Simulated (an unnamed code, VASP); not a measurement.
**One calculation of AlAs, two programs**

```
CELL_PARAMETERS angstrom
0.00000 2.83153 2.83153
2.83153 0.00000 2.83153
2.83153 2.83153 0.00000
ATOMIC_POSITIONS crystal
Al 0.00000 0.00000 0.00000
As 0.25000 0.25000 0.25000
```

Alike in both runs: functional r2SCAN; dispersion rVV10; k mesh 8 × 8 × 8; occupations gaussian, width 0.02 eV; no spin polarisation.

The unnamed code relaxed the structure, and its values are those at the end. VASP's run is a single point on that final structure, the one shown.

|  | VASP | unnamed code |
| --- | --- | --- |
| version | VASP 6.6.1 | unnamed code |
| potentials or method | VASP PAW PBE potentials, release 64 (Al, As) | scalar-relativistic, plane waves, PAW |
| plane-wave cutoff (eV) | 550 | 500 |
| valence electrons in the cell | 8 | 18 |

```csv
,VASP,unnamed code,unnamed code less VASP
gap on the k mesh at the Fermi level (eV),1.74,1.75,+0.011
least direct gap on the mesh (eV),2.67,2.67,-0.002
pressure (GPa),0.1,0.0,-0.12
```

VASP's potentials were made for PBE, not for r2SCAN. VASP's potentials hold 8 valence electrons a cell and the unnamed code's 18, so a difference there can come from the potentials and not from the codes.

Cost of the runs:

|  | unnamed code | VASP |
| --- | --- | --- |
| wall time | 13 s | not given |
| run on | 3 threads | 1 core |
| processor | Intel Xeon at 2.3 GHz | Intel Xeon 8259CL |
| launch command | `dft run input.yaml --threads 3 --pin off --max-ram 7168MiB --backend cpu --events-out ev --progress --plain --runs-dir out` | `mpirun -np 1 vasp_std > vasp.out` |

Each time is that of a single run on a host shared with other jobs, which can slow it. The unnamed code's time covers its whole relaxation, of 4 steps. The unnamed code was a development build.
